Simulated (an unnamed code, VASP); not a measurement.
# Two plane-wave programs on Ti3Al5

```
Ti Al
1.0
     3.98038    0.00000    0.00000
     0.00000    3.98038    0.00000
     0.00000    0.00000    8.08946
Ti Al
3 5
Cartesian
  0.0000 0.0000 4.0447
  1.9902 1.9902 0.0000
  1.9902 1.9902 4.0447
  0.0000 1.9902 2.0414
  0.0000 1.9902 6.0481
  1.9902 0.0000 2.0414
  1.9902 0.0000 6.0481
  0.0000 0.0000 0.0000
```

Change from the starting cell: strain +0.025 along x and y, -0.025 along z, atoms carried along.

Alike in both runs: task single point; functional PBEsol; k mesh 10 × 10 × 6; occupations gaussian, width 0.15 eV; no spin polarisation.

```csv
,VASP,unnamed code
version,VASP 6.6.1,unnamed code
potentials or method,"VASP PAW PBE potentials, release 64 (Ti_sv, Al)","scalar-relativistic, plane waves, PAW"
plane-wave cutoff (eV),520,420
valence electrons in the cell,51,51
```

The unnamed code gave:

- gap on the k mesh at the Fermi level (eV): none
- pressure (GPa): -2.6
- traceless stress, the component that is largest in VASP (GPa): 3.75
- rms of the force components (eV/Å): 0.025

Which values does VASP return?

gap on the k mesh at the Fermi level (eV): none; pressure (GPa): -2.6; traceless stress, the component that is largest in VASP (GPa): 3.76; rms of the force components (eV/Å): 0.025.

VASP's potentials were made for PBE, not for PBEsol. Atom by atom the forces differ by 0.000 eV/Å (rms over components). A gap of «none» marks a metal or a gap that the smearing closes. With one functional, cell and mesh, what is left measures potentials, basis and numerics.

How long it took:

|  | VASP | unnamed code |
| --- | --- | --- |
| wall time | not given | 9.8 s |
| run on | 1 core | 2 threads |
| processor | Intel Xeon 6975P-C (Granite Rapids) | Intel Xeon Platinum 8375C (Ice Lake) |
| launch command | `mpirun -np 1 vasp_std > vasp.out` | `dft run input.yaml --threads 2 --pin off --max-ram 5120MiB --backend cpu --events-out ev --progress --plain --runs-dir out` |

Each run was timed once on a shared host, so it is rough. A run may also have computed things that aren't shown. The unnamed code was a development build.
